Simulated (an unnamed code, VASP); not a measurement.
**ZrAl3B3N: VASP beside the unnamed code**

```xyz
8
Lattice="4.5330 0.0000 0.0000 0.0000 4.5330 0.0000 0.0000 0.0000 4.5330" Properties=species:S:1:pos:R:3 pbc="T T T"
Zr    0.0000    0.0000    0.0000
Al    2.2665    0.0000    0.0000
Al    0.0000    2.2665    0.0000
Al    0.0000    0.0000    2.2665
B     0.0000    2.2665    2.2665
B     2.2665    0.0000    2.2665
B     2.2665    2.2665    0.0000
N     2.2665    2.2665    2.2665
```

Alike in both runs: task relaxation of cell and atoms; functional PBE; k mesh 3 × 3 × 3; occupations gaussian, width 0.15 eV; no spin polarisation.

```csv
,VASP,unnamed code
version,VASP 6.6.1,unnamed code
potentials or method,"VASP PAW PBE potentials, release 64 (Zr_sv, Al, B, N), cutoff 600 eV","scalar-relativistic, plane waves, PAW"
valence electrons in the cell,35,35
```

The unnamed code gave:

```
gap on the k mesh at the Fermi level, each at its own relaxed structure (eV) : none
relaxed volume (Å³/atom)                                                     : 14.20
relaxed length of the cell vector where the two differ most in proportion (Å)              : 4.843
```

Problem. Which values does VASP return?

Solution. gap on the k mesh at the Fermi level, each at its own relaxed structure (eV): none; relaxed volume (Å³/atom): 14.30; relaxed length of the cell vector where the two differ most in proportion (Å): 4.854.

A gap of «none» marks a metal or a gap that the smearing closes.

The k mesh is coarse, so the values compare programs but aren't converged. Noted on VASP's run: the volume moved by over 15 %.

How long it took:

- unnamed code: 14 s of wall time on 1 thread of an Intel Xeon at 2.5 GHz (Skylake/Cascade Lake), started by `dft run input.yaml --threads 1 --pin off --max-ram 2560MiB --backend cpu --events-out ev --progress --plain --runs-dir out`.

Each time is that of a single run on a host shared with other jobs, which can slow it. The unnamed code's time covers its whole relaxation, of 5 steps. The unnamed code was a development build. These times show the scale of the cost.
